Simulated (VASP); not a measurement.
# Hf2Si (Fd-3m) in VASP: a series of runs

Runs on Hf2Si. Level: PBE. Tasks: single point, relaxation of cell and atoms.

Everything below comes from runs of VASP 6.6.1. Logs are shortened: lines on timing, memory, paths and dates and some standing lists are left out, and cuts for length are marked.

## Step 1: The cell of the first run

The structure is cubic, space group Fd-3m (No. 227). Conventional cell: a = 7.949 Å, b = 7.949 Å, c = 7.949 Å, α = 90.00°, β = 90.00°, γ = 90.00°. Hf (site symmetry -3m) has 6 Hf at 2.81 Å and 6 Si at 3.30 Å within 3.7 Å. Within 4.3 Å of Si (site symmetry -43m) lie 12 Hf at 3.30 Å and 4 Si at 3.44 Å.

## Step 2: Single point, PBE

The input, INCAR:

```
SYSTEM = Hf2Si
ALGO = Normal
EDIFF = 1E-6
ENCUT = 520
GGA = PE
ISIF = 2
ISMEAR = 0
LASPH = .TRUE.
LCHARG = .FALSE.
LREAL = .FALSE.
LWAVE = .FALSE.
NBANDS = 33
NELM = 100
PREC = Accurate
SIGMA = 0.1
```

The input, KPOINTS:

```
k-points
0
G
  8 8 8
  0 0 0
```

The input, POSCAR:

```
Hf2Si
1.0
    0.0000000000      3.9746471228      3.9746471228
    3.9746471228      0.0000000000      3.9746471228
    3.9746471228      3.9746471228      0.0000000000
Hf Si
4 2
Direct
    0.6250000000      0.6250000000      0.6250000000
    0.1250000000      0.6250000000      0.6250000000
    0.6250000000      0.6250000000      0.1250000000
    0.6250000000      0.1250000000      0.6250000000
    0.0000000000      0.0000000000      0.0000000000
    0.2500000000      0.2500000000      0.2500000000
```

Potentials or basis: VASP PAW PBE potentials, release 64 (Hf_pv, Si).

The run is started by

```console
cat potpaw_PBE.64/Hf_pv/POTCAR potpaw_PBE.64/Si/POTCAR > POTCAR
mpirun -np 1 vasp_std > vasp.out
```

OUTCAR:

```text
SYSTEM = Hf2Si
   EDIFF = 1E-6
   ENCUT = 520
   GGA = PE
   ISIF = 2
   ISMEAR = 0
   LASPH = .TRUE.
   LREAL = .FALSE.
   NELM = 100
   PREC = Accurate

 ion  position               nearest neighbor table
   1  0.625  0.625  0.625-   2 2.81   3 2.81   4 2.81   3 2.81   4 2.81   2 2.81   6 3.30   5 3.30
                             6 3.30   5 3.30   6 3.30   5 3.30
   2  0.125  0.625  0.625-   1 2.81   3 2.81   4 2.81   1 2.81   3 2.81   4 2.81   5 3.30   6 3.30
                             5 3.30   5 3.30   6 3.30   6 3.30
   3  0.625  0.625  0.125-   1 2.81   1 2.81   2 2.81   4 2.81   4 2.81   2 2.81   6 3.30   5 3.30
                             6 3.30   5 3.30   6 3.30   5 3.30
   4  0.625  0.125  0.625-   1 2.81   3 2.81   1 2.81   2 2.81   3 2.81   2 2.81   5 3.30   6 3.30
                             5 3.30   6 3.30   6 3.30   5 3.30
   5  0.000  0.000  0.000-   1 3.30   3 3.30   4 3.30   1 3.30   2 3.30   3 3.30   1 3.30   2 3.30
                             4 3.30   2 3.30   3 3.30   4 3.30
   6  0.250  0.250  0.250-   2 3.30   3 3.30   4 3.30   1 3.30   2 3.30   4 3.30   1 3.30   2 3.30
                             3 3.30   1 3.30   3 3.30   4 3.30

  LATTYP: Found a face centered cubic cell.
 ALAT       =     7.9492942456

  Lattice vectors:

 A1 = (   0.0000000000,   3.9746471228,   3.9746471228)
 A2 = (   3.9746471228,   0.0000000000,   3.9746471228)
 A3 = (   3.9746471228,   3.9746471228,   0.0000000000)

Analysis of symmetry for initial positions (statically):
=====================================================================
 Subroutine PRICEL returns:
 Original cell was already a primitive cell.

 Routine SETGRP: Setting up the symmetry group for a
 face centered cubic supercell.

 Subroutine GETGRP returns: Found 48 space group operations
 (whereof 24 operations were pure point group operations)
 out of a pool of 48 trial point group operations.

The static configuration has the point symmetry T_d .
 The point group associated with its full space group is O_h .

Analysis of symmetry for dynamics (positions and initial velocities):
=====================================================================
 Subroutine PRICEL returns:
 Original cell was already a primitive cell.

 Routine SETGRP: Setting up the symmetry group for a
 face centered cubic supercell.

 Subroutine GETGRP returns: Found 48 space group operations
 (whereof 24 operations were pure point group operations)
 out of a pool of 48 trial point group operations.

The dynamic configuration has the point symmetry T_d .
 The point group associated with its full space group is O_h .

 Subroutine INISYM returns: Found 48 space group operations
 (whereof 24 operations are pure point group operations),
 and found     1 'primitive' translations

----------------------------------------------------------------------------------------

                                     Primitive cell

  volume of cell :     125.5815

  direct lattice vectors                    reciprocal lattice vectors
     0.000000000  3.974647123  3.974647123    -0.125797331  0.125797331  0.125797331
     3.974647123  0.000000000  3.974647123     0.125797331 -0.125797331  0.125797331
     3.974647123  3.974647123  0.000000000     0.125797331  0.125797331 -0.125797331

  length of vectors
     5.620999867  5.620999867  5.620999867     0.217887369  0.217887369  0.217887369

  position of ions in fractional coordinates (direct lattice)
     0.625000000  0.625000000  0.625000000
     0.125000000  0.625000000  0.625000000
     0.625000000  0.625000000  0.125000000
     0.625000000  0.125000000  0.625000000
     0.000000000  0.000000000  0.000000000
     0.250000000  0.250000000  0.250000000

  ion indices of the primitive-cell ions
   primitive index   ion index
                 1           1
                 2           2
                 3           3
                 4           4
                 5           5
                 6           6

----------------------------------------------------------------------------------------

 KPOINTS: k-points

Automatic generation of k-mesh.
 Grid dimensions read from file:
 generate k-points for:    8    8    8

 Generating k-lattice:

  Cartesian coordinates                     Fractional coordinates (reciprocal lattice)
    -0.015724666  0.015724666  0.015724666     0.125000000  0.000000000  0.000000000
     0.015724666 -0.015724666  0.015724666     0.000000000  0.125000000  0.000000000
     0.015724666  0.015724666 -0.015724666     0.000000000  0.000000000  0.125000000

  Length of vectors
     0.027235921  0.027235921  0.027235921

  Shift w.r.t. Gamma in fractional coordinates (k-lattice)
     0.000000000  0.000000000  0.000000000

 Subroutine IBZKPT returns following result:
 ===========================================

 Found     29 irreducible k-points:

 Following reciprocal coordinates:
            Coordinates               Weight
  0.000000  0.000000  0.000000      1.000000
  0.125000  0.000000  0.000000      8.000000
  0.250000  0.000000  0.000000      8.000000
  0.375000  0.000000  0.000000      8.000000
  0.500000  0.000000  0.000000      4.000000
  0.125000  0.125000  0.000000      6.000000
[... 16 lines left out ...]
  0.500000  0.250000  0.125000     48.000000
 -0.375000  0.250000  0.125000     24.000000
 [... further k-points ...]
   k-points           NKPTS =     29   k-points in BZ     NKDIM =     29   number of bands    NBANDS=     33
   number of dos      NEDOS =    301   number of ions     NIONS =      6
   total plane-waves  NPLWV =  74088
   dimension x,y,z NGX =    42 NGY =   42 NGZ =   42
   dimension x,y,z NGXF=    84 NGYF=   84 NGZF=   84
   ions per type =               4   2
   NGX,Y,Z   is equivalent  to a cutoff of  12.42, 12.42, 12.42 a.u.
   NGXF,Y,Z  is equivalent  to a cutoff of  24.84, 24.84, 24.84 a.u.
 SYSTEM =  Hf2Si
   PREC   = accura    normal or accurate (medium, high low for compatibility)
   ISTART =      0    job   : 0-new  1-cont  2-samecut
   ICHARG =      2    charge: 1-file 2-atom 10-const
   ISPIN  =      1    spin polarized calculation?
   LNONCOLLINEAR =      F non collinear calculations
   LSORBIT =      F    spin-orbit coupling
   LASPH  =      T    aspherical Exc in radial PAW
   ENCUT  =  520.0 eV  38.22 Ry    6.18 a.u.  10.45 10.45 10.45*2*pi/ulx,y,z
   NELM   =    100;   NELMIN=  2; NELMDL= -5     # of ELM steps
   EDIFF  = 0.1E-05   stopping-criterion for ELM
   LREAL  =      F    real-space projection
   EDIFFG = 0.1E-04   stopping-criterion for IOM
   NSW    =      0    number of steps for IOM
   IBRION =     -1    ionic relax: 0-MD 1-quasi-New 2-CG
   NFREE  =      0    steps in history (QN), initial steepest desc. (CG)
   ISIF   =      2    stress and relaxation
   ISYM   =      2    0-nonsym 1-usesym 2-fastsym
   POTIM  = 0.5000    time-step for ionic-motion
   TEBEG  =    0.0;   TEEND  =   0.0 temperature during run
   PSTRESS=    0.0 pullay stress
   NELECT =      48.0000    total number of electrons
   NUPDOWN=      -1.0000    fix difference up-down
   EMIN   =  10.00;   EMAX   =-10.00  energy-range for DOS
   EFERMI =   0.00;   METHOD = LEGACY
   ISMEAR =     0;   SIGMA  =   0.10  broadening in eV -4-tet -1-fermi 0-gaus
   EFERMI_NEDOS =   21; number of points for ismear=-14 and -15
   IALGO  =     38    algorithm
   IMIX   =      4    mixing-type and parameters
     AMIX     =   0.40;   BMIX     =  1.00
     AMIX_MAG =   1.60;   BMIX_MAG =  1.00
  volume/ion in A,a.u.               =      20.93       141.24
  Fermi-wavevector in a.u.,A,eV,Ry     =   1.188083  2.245151 19.205174  1.411540
  Thomas-Fermi vector in A             =   2.324220
   LORBIT       =      0    0 simple, 1 ext, 2 COOP (PROOUT), +10 PAW based schemes
   GGA     = PE    functional components
   LHFCALC =     F    Hartree Fock is set to
   AEXX    =    0.0000 exact exchange contribution
   IVDW    =     0    specifies the selected vdW correction
   LEPSILON=     F    determine dielectric tensor
   LRPA    =     F    only Hartree local field effects (RPA)
 non-spin polarized calculation
 Gauss-broadening in eV      SIGMA  =   0.10
  energy-cutoff  :      520.00
  volume of cell :      125.58
 maximum number of plane-waves:      3404
 NGX is ok and might be reduce to    42
   NGX = 21   NGY = 21   NGZ = 21

 number of electron      47.9999994 magnetization

 Free energy of the ion-electron system (eV)
  ---------------------------------------------------
  ext. energy  EPLUGINS =         0.00000000
  ---------------------------------------------------
  free energy    TOTEN  =       -47.32862968 eV

  energy without entropy =      -47.29399311  energy(sigma->0) =      -47.31131139

 E-fermi :   5.4103     XC(G=0): -10.9130

 val. band max:        5.3993283269   @ k =   0.3750   0.2500   0.1250
 cond. band min:       5.4183673039   @ k =   0.2500   0.2500   0.0000
 fundamental gap:      0.0190389771
 Fermi energy:         5.4102661281

 k-point     1 :       0.0000    0.0000    0.0000
  band No.  band energies     occupation
      1     -26.2163      2.00000
      2     -25.4603      2.00000
      3     -25.4603      2.00000
      4     -25.4603      2.00000
      5     -25.2252      2.00000
      6     -25.2252      2.00000
[... 25 lines left out ...]
     32       9.5590      0.00000
     33       9.8143      0.00000

 k-point     2 :       0.1250    0.0000    0.0000
  band No.  band energies     occupation
      1     -26.1732      2.00000
      2     -25.4479      2.00000
      3     -25.4402      2.00000
      4     -25.4402      2.00000
      5     -25.2149      2.00000
      6     -25.2149      2.00000
[... 25 lines left out ...]
     32       9.6461      0.00000
     33       9.6593      0.00000
[... 754 lines left out ...]
     32       8.4919      0.00000
     33       8.7415      0.00000

 k-point    24 :      -0.3750    0.2500    0.1250
  band No.  band energies     occupation
      1     -25.7768      2.00000
      2     -25.3542      2.00000
      3     -25.2543      2.00000
      4     -25.1792      2.00000
      5     -25.1741      2.00000
      6     -24.9714      2.00000
[... 25 lines left out ...]
     32       8.0483      0.00000
     33       8.3742      0.00000

 [... further k-points ...]
[... 5 lines left out ...]
  --------------------------------------------------------------------------------------
  -------------------------------------------------------------------------------------
  Total       -0.2786562     -0.2786562     -0.2786562      0.0000000     -0.0000000      0.0000000
  in kB       -3.5551137     -3.5551137     -3.5551137      0.0000000     -0.0000000      0.0000000
  external PRESSURE =      -3.5551137 kB  Pullay stress =       0.0000000 kB

 VOLUME and BASIS-vectors are now :
 -----------------------------------------------------------------------------
  energy-cutoff  :      520.00
  volume of cell :      125.58
      direct lattice vectors                 reciprocal lattice vectors
     0.000000000  3.974647123  3.974647123    -0.125797331  0.125797331  0.125797331
     3.974647123  0.000000000  3.974647123     0.125797331 -0.125797331  0.125797331
     3.974647123  3.974647123  0.000000000     0.125797331  0.125797331 -0.125797331

 POSITION                                       TOTAL-FORCE (eV/Angst)
 -----------------------------------------------------------------------------------
      4.96831      4.96831      4.96831        -0.000000     -0.000000     -0.000000
      4.96831      2.98099      2.98099        -0.000000     -0.000000     -0.000000
      2.98099      2.98099      4.96831        -0.000000     -0.000000     -0.000000
      2.98099      4.96831      2.98099        -0.000000     -0.000000     -0.000000
      0.00000      0.00000      0.00000         0.000000      0.000000      0.000000
      1.98732      1.98732      1.98732        -0.000000     -0.000000     -0.000000
 -----------------------------------------------------------------------------------
    total drift:                                0.000000      0.000000      0.000000

  FREE ENERGIE OF THE ION-ELECTRON SYSTEM (eV)
  ---------------------------------------------------
  free  energy   TOTEN  =       -47.3286296784 eV

  energy  without entropy=      -47.2939931099  energy(sigma->0) =      -47.31131139
```

Run time: 98 s. Hardware: 1 thread of Intel Xeon Platinum 8488C (Sapphire Rapids), shared host; peak memory 0.29 GiB.

Results:

| Item | Value |
| --- | --- |
| Free energy | -47.3286 eV |
| Pressure | -0.4 GPa |
| Band gap on the k mesh | zero (band 24 reaches 5.75 eV, above the bottom of band 25 at 4.80 eV) |

Caveat: spin-orbit coupling is left out, which moves the levels of the heavy elements.

(Part 1 of 2 ends here.)
